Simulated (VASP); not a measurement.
Set up this calculation in VASP 6.6.1, as the native input.

| Property | Result |
| --- | --- |
| Task | single point |
| Functional | PBE |
| Potentials or basis | VASP PAW PBE potentials, release 64 (Er_3, Br), 4f in core |
| Cutoff | 500 eV |
| k mesh | 4 × 4 × 4 |
| Occupations | gaussian, width 0.2 eV |
| Spin | no spin polarisation |
| Dipole correction | no |
| Further INCAR settings | ALGO = Normal; EDIFF = 1e-06; NBANDS = 30 |

The structure of Er4Br lies in POSCAR:

```
Er4Br
1.0
   -2.8328221477      2.8328221477      4.6016825358
    2.8328221477     -2.8328221477      4.6016825358
    2.8328221477      2.8328221477     -4.6016825358
Er Br
4 1
Direct
    0.5000000000      0.0000000000      0.5000000000
    0.0000000000      0.5000000000      0.5000000000
    0.1988681159      0.1988681159      0.0000000000
    0.8011318841      0.8011318841      0.0000000000
    0.5000000000      0.5000000000      0.0000000000
```

The cell was generated, and may not be a known phase.

These files were run (other wordings do the same):

INCAR

```
PREC = Accurate ; ENCUT = 500
EDIFF = 1E-6 ; ISMEAR = 0
SIGMA = 0.2 ; LREAL = F
LASPH = T ; NELM = 200
ALGO = Normal ; ISIF = 2
LWAVE = F ; LCHARG = F
GGA = PE ; NBANDS = 30
GGA_COMPAT = F ; LMAXMIX = 6
```

KPOINTS

```
Automatic mesh
0
Gamma
  4 4 4
```

Potentials or basis: VASP PAW PBE potentials, release 64 (Er_3, Br), 4f in core.

The run is started by

```sh
$ cat potpaw_PBE.64/Er_3/POTCAR potpaw_PBE.64/Br/POTCAR > POTCAR
$ mpirun -np 1 vasp_std > vasp.out
```

It gave:

- Pressure: 0.4 GPa
- Largest force: 0.055 eV/Å
- Band gap on the k mesh: zero (an odd number of electrons rules out a gap without spin polarisation)

Caveat: spin-orbit coupling is left out, which moves the levels of the heavy elements; the 4f electrons are frozen in the core, so they carry no moment and show no levels; an odd number of electrons without spin polarisation forces a metal; a magnetic or distorted state may lie lower; the run has no spin polarisation.

Wall time 55 s on 1 thread of Intel(R) Xeon(R) 6975P-C (Granite Rapids) (shared host), peak memory 0.34 GiB.
